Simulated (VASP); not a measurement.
Write the native input for VASP 6.6.1 that does the following.

```
Task                   : electric field gradients
Functional             : LDA
Potentials or basis    : VASP PAW LDA potentials, release 64 (Nb_sv)
Cutoff                 : 400 eV
k mesh                 : 13 × 13 × 13
Occupations            : fermi-dirac, width 0.03 eV
Spin                   : no spin polarisation
Dipole correction      : no
Further INCAR settings : ALGO = Normal; EDIFF = 1e-08; NBANDS = 12
```

The structure of Nb lies in POSCAR:

```
Nb
1.0
    0.0000000000      2.1150000000      2.0938500000
    2.1150000000      0.0000000000      2.0938500000
    2.1150000000      2.1150000000      0.0000000000
Nb
1
Direct
    0.0000000000      0.0000000000      0.0000000000
```

This cell differs from its parent crystal: zz strain of -1 %.

These files were run (other wordings do the same):

INCAR

```
SYSTEM = Nb
PREC = Accurate
ENCUT = 400
EDIFF = 1E-8
ISMEAR = -1
SIGMA = 0.03
LREAL = .FALSE.
LASPH = .TRUE.
NELM = 120
ALGO = Normal
ISIF = 2
LWAVE = .FALSE.
LCHARG = .FALSE.
GGA = CA
LEFG = .TRUE.
NBANDS = 12
GGA_COMPAT = .FALSE.
```

KPOINTS

```
Automatic mesh
0
G
  13 13 13
  0 0 0
```

Potentials or basis: VASP PAW LDA potentials, release 64 (Nb_sv).

Command:

```sh
$ cat potpaw_LDA.64/Nb_sv/POTCAR > POTCAR
$ mpirun -np 1 vasp_std > vasp.out
```

Results of the run:

* Pressure: -9.5 GPa
* Band gap on the k mesh: zero (an odd number of electrons rules out a gap without spin polarisation)
* Largest electric field gradient by atom: Nb +8.6 V/Å²

Caveat: the cell differs from its parent crystal (zz strain of -1 %); the cell stands under tension; without QUAD_EFG the Cq values of the log hold for a quadrupole moment of 1 mb, not for the nuclei.

Wall time 35 s on 1 thread of Intel Xeon 8481C, with other jobs on the host, peak memory 0.14 GiB.
